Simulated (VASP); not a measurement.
Input of a VASP 6.6.1 run:

File INCAR:

```
PREC     = Accurate       # precision mode
ENCUT    = 500            # plane-wave cutoff, eV
EDIFF    = 1E-7           # SCF threshold, eV
ISMEAR   = -1             # smearing method
SIGMA    = 0.05           # smearing width, eV
LREAL    = False          # projectors in reciprocal space
LASPH    = True           # aspherical terms in the spheres
NELM     = 120            # most SCF steps
ALGO     = Normal         # electronic algorithm
ISIF     = 3              # what is computed and relaxed
LWAVE    = False          # write WAVECAR
LCHARG   = False          # write CHGCAR
IBRION   = 2              # ionic algorithm
NSW      = 80             # ionic steps
EDIFFG   = -0.01          # ionic threshold
GGA_COMPAT= False        
NELMIN   = 4
```

KPOINTS

```
Automatic mesh
0
Gamma
  5 5 5
```

POSCAR

```
Na3In
1.0
    0.0000000000      3.8904590000      3.8904590000
    3.8904590000      0.0000000000      3.8904590000
    3.8904590000      3.8904590000      0.0000000000
Na In
3 1
Direct
    0.2500000000      0.2500000000      0.2500000000
    0.7500000000      0.7500000000      0.7500000000
    0.5000000000      0.5000000000      0.5000000000
    0.0000000000      0.0000000000      0.0000000000
```

Potentials or basis: VASP PAW LDA potentials, release 64 (Na_pv, In_d).

Launch:

```sh
$ cat potpaw_LDA.64/Na_pv/POTCAR potpaw_LDA.64/In_d/POTCAR > POTCAR
$ mpirun -np 1 vasp_std > vasp.out
```

(1) Estimate the band gap on the k mesh.

(2) What does it give for the relaxed cell?

Answers

(1) zero (bands 17 and 18 overlap by 1.72 eV).

(2) a = 5.338 Å, b = 5.338 Å, c = 5.338 Å, α = 60.00°, β = 60.00°, γ = 60.00°.

Caveat: spin-orbit coupling is left out, which moves the levels of the heavy elements.

Timing: the LDA cell relaxation behind this (4 atoms in its input) took 82 s on one MPI rank of Intel Xeon 8481C. The host was shared, so the time is rough.
